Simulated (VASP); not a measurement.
**Al7N: single point with PBE**

The system is Al7N.

```
Al N
1.0
     2.71680   -5.31600    0.00000
     2.71680    5.31600    0.00000
     0.00000    0.00000    4.87967
Al N
7 1
Direct
  0.00000 0.50000 0.38827
  0.50000 0.00000 0.38827
  0.86563 0.61550 0.90420
  0.13437 0.38450 0.90420
  0.38450 0.13437 0.90420
  0.61550 0.86563 0.90420
  0.00000 0.00000 0.36802
  0.00000 0.00000 0.76897
```

The cell was generated, and may not be a known phase.

```yaml
Program: VASP 6.6.1
Task: single point
Functional: PBE
Potentials_or_basis: VASP PAW PBE potentials, release 64 (Al, N)
Cutoff: 600 eV
k_mesh: 4 × 4 × 3
Occupations: gaussian, width 0.2 eV
Spin: no spin polarisation
```

```json
{"Pressure": "-0.1 GPa", "Largest force": "0.062 eV/Å", "Band gap on the k mesh": "zero (bands 13 and 14 overlap by 1.62 eV)"}
```

Forces on the atoms (eV/Å):
```
Al   0.000  0.000  0.014
Al   0.000  0.000  0.014
Al   0.000  0.031 -0.015
Al   0.000 -0.031 -0.015
Al   0.000  0.031 -0.015
Al   0.000 -0.031 -0.015
Al   0.000  0.000  0.062
N    0.000  0.000 -0.031
```

Stress tensor (GPa, compression positive):
```
 0.02  0.00  0.00
 0.00  0.17  0.00
 0.00  0.00 -0.35
```

Levels at points of the mesh, in eV from the Fermi level:
```csv
k point,band 9,band 10,band 11,band 12,band 13,band 14,band 15,band 16,band 17,band 18
"(0.00, 0.00, 0.00)",-3.63,-2.35,-2.28,-0.99,-0.86,0.51,0.81,1.54,2.07,2.26
"(0.50, 0.00, 0.00)",-2.11,-1.70,-1.59,-1.26,-0.63,-0.49,0.86,0.97,1.69,2.29
"(0.50, 0.50, 0.00)",-3.04,-2.72,-1.15,-0.25,-0.10,0.42,1.00,1.08,1.50,2.18
```

Wall time 53 s on 1 thread of Intel Xeon 8481C, on a shared host, peak memory 0.29 GiB.

Caveat: the k points lie up to 0.43 Å⁻¹ apart, too coarse for converged energies and pressures of a metal.
